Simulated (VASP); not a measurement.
Set up this calculation in VASP 6.6.1, as the native input.

```yaml
Task: relaxation of cell and atoms
Functional: PBE
Potentials_or_basis: VASP PAW PBE potentials, release 64 (Si, B)
Cutoff: 600 eV
k_mesh: 6 × 3 × 3
Occupations: gaussian, width 0.2 eV
Spin: no spin polarisation
Dipole_correction: no
Further_INCAR_settings: ALGO = Normal; EDIFF = 1e-06; IBRION = 2; EDIFFG = -0.025; NSW = 80; ISIF = 3
```

The structure of Si3B4 lies in POSCAR:

```
Si3B4
1.0
   -0.0210001513     -0.0147747826      3.3735504233
    8.0310817066      0.0652543374     -0.0481389305
   -3.9590289394      6.5237750349     -0.0052614588
Si B
6 8
Direct
    0.7379953587      0.6494674971      0.6067008369
    0.7260610289      0.9698423622      0.3573120635
    0.2451476886      0.6116197421      0.9565631201
    0.2707040494      0.3548779990      0.3858606005
    0.2566131108      0.0390570272      0.6546184042
    0.7556785515      0.3917707848      0.0414256793
    0.2647069149      0.5683020831      0.6847288334
    0.2145882342      0.1129422846      0.4292061273
    0.7517254878      0.6938064854      0.1242266351
    0.7421182887      0.4277941604      0.3046163938
    0.7708934166      0.8794670991      0.5772167306
    0.2410682143      0.3071727286      0.8805811198
    0.2372098402      0.3334876812      0.6662999902
    0.7854898154      0.6603920652      0.3306434654
```

The input as run:

INCAR

```
SYSTEM = Si3B4
PREC = Accurate ; ENCUT = 600
EDIFF = 1E-6 ; ISMEAR = 0
SIGMA = 0.2 ; LREAL = .FALSE.
LASPH = .TRUE. ; NELM = 60
ALGO = Normal ; ISIF = 3
LWAVE = .FALSE. ; LCHARG = .FALSE.
GGA = PE ; IBRION = 2
NSW = 80 ; EDIFFG = -0.025
```

KPOINTS

```
regular mesh
0
G
  6 3 3
  0 0 0
```

Potentials or basis: VASP PAW PBE potentials, release 64 (Si, B).

Launch:

```sh
$ cat potpaw_PBE.64/Si/POTCAR potpaw_PBE.64/B/POTCAR > POTCAR
$ mpirun -np 1 vasp_std > vasp.out
```

Results of the run:

```
Relaxed volume                        : 12.90 Å³/atom
Relaxed cell                          : a = 3.410 Å, b = 7.809 Å, c = 7.826 Å, α = 119.97°, β = 90.00°, γ = 89.73°
Space group after relaxing (to 0.1 Å) : P6_3/m (No. 176)
Energy gained by relaxing             : 53.3 meV/atom
Ionic steps                           : 20
Pressure after relaxing               : 0.0 GPa
Largest force after relaxing          : 0.024 eV/Å
Band gap on the k mesh                : zero (bands 24 and 25 overlap by 0.59 eV)
```

Run time: 31 min on 1 thread of Intel(R) Xeon(R) Platinum 8488C (Sapphire Rapids), with other jobs on the host, peak memory 0.42 GiB.
